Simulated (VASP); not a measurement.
# Hf (Fm-3m) in VASP: further runs, part 2 of 2

VASP 6.6.1.

### 3 Single point, PBE (volume scaled by 0.95)

File INCAR:

```
PREC = Accurate
ENCUT = 520
EDIFF = 1E-6
ISMEAR = -1
SIGMA = 0.05
LREAL = F
LASPH = T
NELM = 80
ALGO = Normal
ISIF = 2
LWAVE = F
LCHARG = T
GGA = PE
LELF = T
LVHAR = T
NBANDS = 11
```

File KPOINTS:

```
regular mesh
0
Gamma
  13 13 13
```

File POSCAR:

```
Hf
1.0
    0.0000000000      2.2043875502      2.2043875502
    2.2043875502      0.0000000000      2.2043875502
    2.2043875502      2.2043875502      0.0000000000
Hf
1
Direct
    0.0000000000      0.0000000000      0.0000000000
```

Potentials or basis: VASP PAW PBE potentials, release 64 (Hf_pv).

Started as:

```sh
> cat potpaw_PBE.64/Hf_pv/POTCAR > POTCAR
> mpirun -np 1 vasp_std > vasp.out
```

OUTCAR:

```text
PREC = Accurate
   ENCUT = 520
   EDIFF = 1E-6
   ISMEAR = -1
   LREAL = F
   LASPH = T
   NELM = 80
   ISIF = 2
   GGA = PE

 ion  position               nearest neighbor table
   1  0.000  0.000  0.000-

  LATTYP: Found a face centered cubic cell.
 ALAT       =     4.4087751004

  Lattice vectors:

 A1 = (   0.0000000000,   2.2043875502,   2.2043875502)
 A2 = (   2.2043875502,   0.0000000000,   2.2043875502)
 A3 = (   2.2043875502,   2.2043875502,   0.0000000000)

Analysis of symmetry for initial positions (statically):
[... 503 lines left out ...]
      3     -24.9825      2.00000
      4       1.8153      2.00000
      5       4.5812      1.99979
      6       5.7117      0.00000
      7       7.0711      0.00000
      8      11.3163      0.00000
      9      11.7543      0.00000
     10      15.0812      0.00000
     11      18.2343      0.00000

 [... further k-points ...]
[... 5 lines left out ...]
  --------------------------------------------------------------------------------------
  -------------------------------------------------------------------------------------
  Total        0.7189247      0.7189247      0.7189247      0.0000000     -0.0000000     -0.0000000
  in kB       53.7650611     53.7650611     53.7650611      0.0000000     -0.0000000     -0.0000000
  external PRESSURE =      53.7650611 kB  Pullay stress =       0.0000000 kB

 VOLUME and BASIS-vectors are now :
 -----------------------------------------------------------------------------
  energy-cutoff  :      520.00
  volume of cell :       21.42
      direct lattice vectors                 reciprocal lattice vectors
     0.000000000  2.204387550  2.204387550    -0.226820370  0.226820370  0.226820370
     2.204387550  0.000000000  2.204387550     0.226820370 -0.226820370  0.226820370
     2.204387550  2.204387550  0.000000000     0.226820370  0.226820370 -0.226820370

 POSITION                                       TOTAL-FORCE (eV/Angst)
 -----------------------------------------------------------------------------------
      0.00000      0.00000      0.00000         0.000000     -0.000000     -0.000000
 -----------------------------------------------------------------------------------
    total drift:                               -0.000000      0.000000     -0.000000

  FREE ENERGIE OF THE ION-ELECTRON SYSTEM (eV)
  ---------------------------------------------------
  free  energy   TOTEN  =        -9.8425267441 eV

  energy  without entropy=       -9.8311768576  energy(sigma->0) =       -9.83685180
```

Wall time 14 s (1 thread of Intel Xeon Platinum 8488C (Sapphire Rapids), shared host); peak memory 0.15 GiB.

Results:

```
Free energy            : -9.8425 eV
Pressure               : 5.4 GPa
Band gap on the k mesh : zero (band 5 reaches 6.47 eV, above the bottom of band 6 at 4.47 eV)
```

Levels at points of the mesh, in eV from the Fermi level:
```tsv
k point	band 3	band 4	band 5	band 6	band 7	band 8
(0.00, 0.00, 0.00)	-29.85	-7.35	1.43	1.43	1.43	4.38
```

Caveat: spin-orbit coupling is left out, which moves the levels of the heavy elements.

### 4 Single point, PBE (volume scaled by 0.975)

File INCAR:

```
SYSTEM = Hf
  ALGO = Normal
  EDIFF = 1E-6
  ENCUT = 520
  GGA = PE
  ISIF = 2
  ISMEAR = -1
  LASPH = .True.
  LCHARG = .False.
  LREAL = .False.
  LWAVE = .False.
  NBANDS = 11
  NELM = 100
  PREC = Accurate
  SIGMA = 0.05
```

File KPOINTS:

```
k-points
0
Gamma
  13 13 13
  0 0 0
```

File POSCAR:

```
Hf
1.0
    0.0000000000      2.2235570997      2.2235570997
    2.2235570997      0.0000000000      2.2235570997
    2.2235570997      2.2235570997      0.0000000000
Hf
1
Direct
    0.0000000000      0.0000000000      0.0000000000
```

Potentials or basis: VASP PAW PBE potentials, release 64 (Hf_pv).

Started as:

```sh
> cat potpaw_PBE.64/Hf_pv/POTCAR > POTCAR
> mpirun -np 1 vasp_std > vasp.out
```

OUTCAR:

```text
SYSTEM = Hf
   EDIFF = 1E-6
   ENCUT = 520
   GGA = PE
   ISIF = 2
   ISMEAR = -1
   LASPH = .True.
   LREAL = .False.
   NELM = 100
   PREC = Accurate

 ion  position               nearest neighbor table
   1  0.000  0.000  0.000-

  LATTYP: Found a face centered cubic cell.
 ALAT       =     4.4471141994

  Lattice vectors:

 A1 = (   0.0000000000,   2.2235570997,   2.2235570997)
 A2 = (   2.2235570997,   0.0000000000,   2.2235570997)
 A3 = (   2.2235570997,   2.2235570997,   0.0000000000)

Analysis of symmetry for initial positions (statically):
=====================================================================
 Subroutine PRICEL returns:
 Original cell was already a primitive cell.

 Routine SETGRP: Setting up the symmetry group for a
 face centered cubic supercell.

 Subroutine GETGRP returns: Found 48 space group operations
[... 9 lines left out ...]

 Routine SETGRP: Setting up the symmetry group for a
 face centered cubic supercell.

 Subroutine GETGRP returns: Found 48 space group operations
[... 11 lines left out ...]
                                     Primitive cell

  volume of cell :      21.9874

[... 134 lines left out ...]

 E-fermi :   4.8525     XC(G=0): -11.3646

 val. band max:        4.8460389725   @ k =  -0.3846   0.3846   0.1538
 cond. band min:       4.8529775451   @ k =  -0.2308   0.0769   0.0000
 fundamental gap:      0.0069385727
 Fermi energy:         4.8525270361

 k-point     1 :       0.0000    0.0000    0.0000
  band No.  band energies     occupation
      1     -25.0884      2.00000
      2     -25.0884      2.00000
      3     -25.0884      2.00000
      4      -2.4080      2.00000
      5       6.2735      0.00000
      6       6.2735      0.00000
      7       6.2735      0.00000
      8       9.1264      0.00000
      9       9.1264      0.00000
     10      16.2346      0.00000
     11      17.9907      0.00000
[... 309 lines left out ...]
 k-point    24 :       0.4615    0.1538    0.0000
  band No.  band energies     occupation
      1     -25.8413      2.00000
      2     -25.2987      2.00000
      3     -25.2475      2.00000
      4       1.6763      2.00000
      5       4.3955      1.99979
      6       5.5266      0.00000
      7       6.8602      0.00000
      8      10.9614      0.00000
      9      11.3816      0.00000
     10      14.5921      0.00000
     11      17.9017      0.00000

 [... further k-points ...]
[... 5 lines left out ...]
  --------------------------------------------------------------------------------------
  -------------------------------------------------------------------------------------
  Total        0.3177060      0.3177060      0.3177060     -0.0000000     -0.0000000      0.0000000
  in kB       23.1505439     23.1505439     23.1505439     -0.0000000     -0.0000000      0.0000000
  external PRESSURE =      23.1505439 kB  Pullay stress =       0.0000000 kB

 VOLUME and BASIS-vectors are now :
 -----------------------------------------------------------------------------
  energy-cutoff  :      520.00
  volume of cell :       21.99
      direct lattice vectors                 reciprocal lattice vectors
     0.000000000  2.223557100  2.223557100    -0.224864925  0.224864925  0.224864925
     2.223557100  0.000000000  2.223557100     0.224864925 -0.224864925  0.224864925
     2.223557100  2.223557100  0.000000000     0.224864925  0.224864925 -0.224864925

 POSITION                                       TOTAL-FORCE (eV/Angst)
 -----------------------------------------------------------------------------------
      0.00000      0.00000      0.00000         0.000000      0.000000      0.000000
 -----------------------------------------------------------------------------------
    total drift:                                0.000000     -0.000000     -0.000000

  FREE ENERGIE OF THE ION-ELECTRON SYSTEM (eV)
  ---------------------------------------------------
  free  energy   TOTEN  =        -9.8560231081 eV

  energy  without entropy=       -9.8443719419  energy(sigma->0) =       -9.85019753
```

Wall time 12 s (1 thread of Intel Xeon Platinum 8488C (Sapphire Rapids), shared host); peak memory 0.15 GiB.

Results:

```
Free energy            : -9.8560 eV
Pressure               : 2.3 GPa
Band gap on the k mesh : zero (band 5 reaches 6.27 eV, above the bottom of band 6 at 4.30 eV)
```

Caveat: spin-orbit coupling is left out, which moves the levels of the heavy elements.

### 5 Summary

| task | cell | cutoff (eV) | gap on the mesh (eV) | pressure (GPa) |
| --- | --- | --- | --- | --- |
| relaxation of cell and atoms | relaxed from a = 3.048 Å, angles 60.0°, 1 atom | 600 | none | 0.0 |
| single point | a = 3.117 Å, angles 60.0°, 1 atom | 520 | none | 5.4 |
| single point | a = 3.145 Å, angles 60.0°, 1 atom | 520 | none | 2.3 |

Alike in all rows: level PBE; potentials or basis VASP PAW PBE potentials, release 64 (Hf_pv); no spin polarisation; k mesh 13 × 13 × 13; smearing fermi-dirac 0.05 eV.

Caveats: spin-orbit coupling is left out, which moves the levels of the heavy elements.

Total energies depend on the potentials used, so only differences within one code and one set of settings carry meaning.
